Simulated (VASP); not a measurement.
# BeTe (R3m) in VASP: settings compared, part 3 of 3

VASP 6.6.1.

**5. Dielectric tensor, r2SCAN (epitaxial 111 strain +1.0%)**

Contents of INCAR:

```
PREC = Accurate
ENCUT = 520
EDIFF = 1E-8
ISMEAR = 0
SIGMA = 0.01
LREAL = False
LASPH = True
NELM = 100
ALGO = Normal
ISIF = 2
LWAVE = False
LCHARG = False
METAGGA = R2SCAN
LMIXTAU = True
LCALCEPS = True
```

Contents of KPOINTS:

```
Automatic mesh
0
Gamma
  6 6 6
```

Contents of POSCAR:

```
BeTe
1.0
   -0.0259163754      2.8309934863      2.8309934863
    2.8309934863     -0.0259163754      2.8309934863
    2.8309934863      2.8309934863     -0.0259163754
Be Te
1 1
Direct
   -0.0004842819     -0.0004842819     -0.0004842819
    0.2504842819      0.2504842819      0.2504842819
```

Potentials or basis: VASP PAW PBE potentials, release 64 (Be, Te).

Command:

```sh
$ cat potpaw_PBE.64/Be/POTCAR potpaw_PBE.64/Te/POTCAR > POTCAR
$ mpirun -np 1 vasp_std > vasp.out
```

OUTCAR:

```text
PREC = Accurate
   ENCUT = 520
   EDIFF = 1E-8
   ISMEAR = 0
   LREAL = False
   LASPH = True
   NELM = 100
   ISIF = 2
   METAGGA = R2SCAN

 ion  position               nearest neighbor table
   1  1.000  1.000  1.000-   2 2.45   2 2.47   2 2.47   2 2.47
   2  0.250  0.250  0.250-   1 2.45   1 2.47   1 2.47   1 2.47

  LATTYP: Found a trigonal (rhomboedric) cell.
 ALAT       =     4.0037132636
 COS(alpha) =     0.4908249171

  Lattice vectors:

 A1 = (  -0.0259163754,   2.8309934863,   2.8309934863)
 A2 = (   2.8309934863,  -0.0259163754,   2.8309934863)
 A3 = (   2.8309934863,   2.8309934863,  -0.0259163754)

Analysis of symmetry for initial positions (statically):
=====================================================================
 Subroutine PRICEL returns:
 Original cell was already a primitive cell.

 Routine SETGRP: Setting up the symmetry group for a
 trigonal (rhombohedral) supercell.

[... 459 lines left out ...]
  z     0.02401     0.02401    -0.02367    -1.48115     0.01296     0.01296

 PIEZOELECTRIC TENSOR (including local field effects) (C/m^2)
          XX          YY          ZZ          XY          YZ          ZX
  --------------------------------------------------------------------------------
  x    -0.00824     0.00836     0.00836     0.00452    -0.51587     0.00452
  y     0.00836    -0.00824     0.00836     0.00452     0.00452    -0.51587
  z     0.00836     0.00836    -0.00824    -0.51587     0.00452     0.00452

 BORN EFFECTIVE CHARGES (including local field effects) (in |e|, cummulative output)
 ---------------------------------------------------------------------------------
 ion    1
    1     1.46268    -0.01666    -0.01666
    2    -0.01666     1.46268    -0.01666
    3    -0.01666    -0.01666     1.46268
 ion    2
    1    -1.46268     0.01666     0.01666
    2     0.01666    -1.46268     0.01666
    3     0.01666     0.01666    -1.46268

  FORCE on cell =-STRESS in cart. coord.  units (eV):
  Direction    XX          YY          ZZ          XY          YZ          ZX
  --------------------------------------------------------------------------------------
  -------------------------------------------------------------------------------------
  Total       -0.2103028     -0.2103028     -0.2103028      0.1332281      0.1332281      0.1332281
  in kB       -7.3246392     -7.3246392     -7.3246392      4.6402030      4.6402030      4.6402030
  external PRESSURE =      -7.3246392 kB  Pullay stress =       0.0000000 kB

 VOLUME and BASIS-vectors are now :
 -----------------------------------------------------------------------------
  energy-cutoff  :      520.00
  volume of cell :       46.00
      direct lattice vectors                 reciprocal lattice vectors
    -0.025916375  2.830993486  2.830993486    -0.174209503  0.175819041  0.175819041
     2.830993486 -0.025916375  2.830993486     0.175819041 -0.174209503  0.175819041
     2.830993486  2.830993486 -0.025916375     0.175819041  0.175819041 -0.174209503

 POSITION                                       TOTAL-FORCE (eV/Angst)
 -----------------------------------------------------------------------------------
      5.63334      5.63334      5.63334        -0.000703     -0.000703     -0.000703
      1.41175      1.41175      1.41175         0.000703      0.000703      0.000703
 -----------------------------------------------------------------------------------
    total drift:                                0.000065      0.000065      0.000065

  FREE ENERGIE OF THE ION-ELECTRON SYSTEM (eV)
  ---------------------------------------------------
  free  energy   TOTEN  =       -30.6770964728 eV

  energy  without entropy=      -30.6770964728  energy(sigma->0) =      -30.67709647
```

OSZICAR:

```text
N       E                     dE             d eps       ncg     rms          rms(c)
DAV:   1    -0.134496262238E+01   -0.13450E+01   -0.34507E+03   512   0.831E+02
DAV:   2    -0.310998698043E+02   -0.29755E+02   -0.29103E+02   752   0.102E+02
[... 13 lines left out ...]
DMP:   9    -0.306770962442E+02   -0.11612E-06   -0.14168E-06   544   0.341E-06   0.254E-07
DMP:  10    -0.306770963301E+02   -0.85930E-07   -0.96298E-07   544   0.202E-06   0.739E-07
DMP:  11    -0.306770963959E+02   -0.65854E-07   -0.63506E-07   544   0.114E-06   0.865E-07
DMP:  12    -0.306770964405E+02   -0.44518E-07   -0.34650E-07   544   0.542E-07   0.624E-07
DMP:  13    -0.306770964637E+02   -0.23200E-07   -0.15225E-07   544   0.232E-07   0.285E-07
DMP:  14    -0.306770964728E+02   -0.91642E-08   -0.60196E-08   544   0.108E-07   0.819E-08
   1 F= -.30677096E+02 E0= -.30677096E+02  d E =-.265801E-30
```

It took 20 min on 1 thread of Oxide Virtual Turin-like, shared host; peak memory 0.25 GiB.

What came out:

- Band gap on the k mesh: 2.33 eV (least direct gap 3.93 eV)
- Electronic dielectric tensor (diagonal): 6.75
- Born charges (mean of the diagonal): Be +1.46; Te -1.46 e

Electronic dielectric tensor:
```
 6.75 -0.02 -0.02
-0.02  6.75 -0.02
-0.02 -0.02  6.75
```

Born effective charge tensors (e):
atom 1, Be
```
 1.46 -0.02 -0.02
-0.02  1.46 -0.02
-0.02 -0.02  1.46
```
atom 2, Te
```
-1.46  0.02  0.02
 0.02 -1.46  0.02
 0.02  0.02 -1.46
```

Dipole moments of the cell (e·Å, modulo the quantum): ionic 8.465, 8.465, 8.465; electronic 0.013, 0.013, 0.028

Caveat: the cell differs from its parent crystal (epitaxial 111 strain +1.0%); the PAW data sets were made with another functional, which shifts forces and pressure a little; spin-orbit coupling is left out, which moves the levels of the heavy elements.

**6. Overview**

```csv
task,level,potentials or basis,cell,k mesh,cutoff (eV),GW scheme,GW iterations,cutoff of the response function,frequency points,empty bands,gap on the mesh (eV)
G0W0 quasiparticle levels,PBE,"VASP PAW PBE potentials, release 64 (Be_GW, Te_GW)","a = 3.995 Å, angles 58.8°, 2 atoms, atomic positions A",4 × 4 × 4,500,G0W0,1,150,96,182,-
dielectric tensor,r2SCAN,"VASP PAW PBE potentials, release 64 (Be, Te)","a = 3.992 Å, angles 58.2°, 2 atoms, atomic positions B",6 × 6 × 6,520,-,-,-,-,-,2.05
dielectric tensor,r2SCAN,"VASP PAW PBE potentials, release 64 (Be, Te)","a = 3.997 Å, angles 59.4°, 2 atoms, atomic positions C",6 × 6 × 6,520,-,-,-,-,-,2.28
dielectric tensor,r2SCAN,"VASP PAW PBE potentials, release 64 (Be, Te)","a = 4.004 Å, angles 60.6°, 2 atoms, atomic positions D",6 × 6 × 6,520,-,-,-,-,-,2.33
```

Alike in all rows: no spin polarisation; smearing gaussian 0.01 eV.

Caveats: some runs use coarse meshes; spin-orbit coupling is left out, which moves the levels of the heavy elements; the PAW data sets were made with another functional, which shifts forces and pressure a little (at least some runs); bands, screening cutoff and mesh are small and nothing is extrapolated, so the quasiparticle values aren't converged (at least some runs).

Absolute energies hang on the potentials; compare differences alone.
